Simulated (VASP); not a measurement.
Set up this calculation in VASP 6.6.1, as the native input.

```yaml
Task: single point
Functional: PBE
Dispersion: D3(BJ)
Potentials_or_basis: VASP PAW PBE potentials, release 64 (Gd, N)
Cutoff: 520 eV
k_mesh: 10 × 10 × 8
Occupations: gaussian, width 0.05 eV
Spin: collinear spin, ferromagnetic start
Starting_moments: "[7.0, 7.0, 0.0, 0.0] μB"
Dipole_correction: no
Further_INCAR_settings: ALGO = Normal; EDIFF = 1e-07; NBANDS = 35
```

The structure of GdN lies in POSCAR:

```
GdN
1.0
    3.4370865006      0.0000000000      0.0000000000
   -1.7185432503      2.9766042245      0.0000000000
    0.0000000000      0.0000000000      5.9650669071
Gd N
2 2
Direct
    0.3333333333      0.6666666667      0.2500000000
    0.6666666667      0.3333333333      0.7500000000
    0.0000000000      0.0000000000      0.0000000000
    0.0000000000      0.0000000000      0.5000000000
```

These files were run (other wordings do the same):

INCAR

```
  PREC = Accurate
  ENCUT = 520
  EDIFF = 1E-7
  ISMEAR = 0
  SIGMA = 0.05
  LREAL = F
  LASPH = T
  NELM = 150
  ALGO = Normal
  ISIF = 2
  LWAVE = F
  LCHARG = T
  ISPIN = 2
  MAGMOM = 7 7 0 0
  LORBIT = 11
  LMAXMIX = 6
  GGA = PE
  IVDW = 12
  LELF = T
  LVHAR = T
  NBANDS = 35
```

KPOINTS

```
Automatic mesh
0
Gamma
  10 10 8
```

Potentials or basis: VASP PAW PBE potentials, release 64 (Gd, N).

Run with:

```console
$ cat potpaw_PBE.64/Gd/POTCAR potpaw_PBE.64/N/POTCAR > POTCAR
$ mpirun -np 1 vasp_std > vasp.out
```

It gave:

* Pressure: -4.1 GPa
* Band gap on the k mesh: zero (filled and empty bands overlap)
* Net moment: 14.00 μB per cell
* Site moments: Gd +6.79; N -0.07 μB
* Valence electrons inside the program's atomic spheres: Gd 15.25; N 3.64
* Dispersion energy per atom: -0.387 eV

Caveat: the cell stands under tension; spin-orbit coupling is left out, which moves the levels of the heavy elements; semilocal functionals describe open f shells poorly, which spoils levels, moments and volumes.

Run time: 23 min on 1 thread of Intel(R) Xeon(R) 6975P-C (Granite Rapids), on a shared host, peak memory 0.43 GiB.
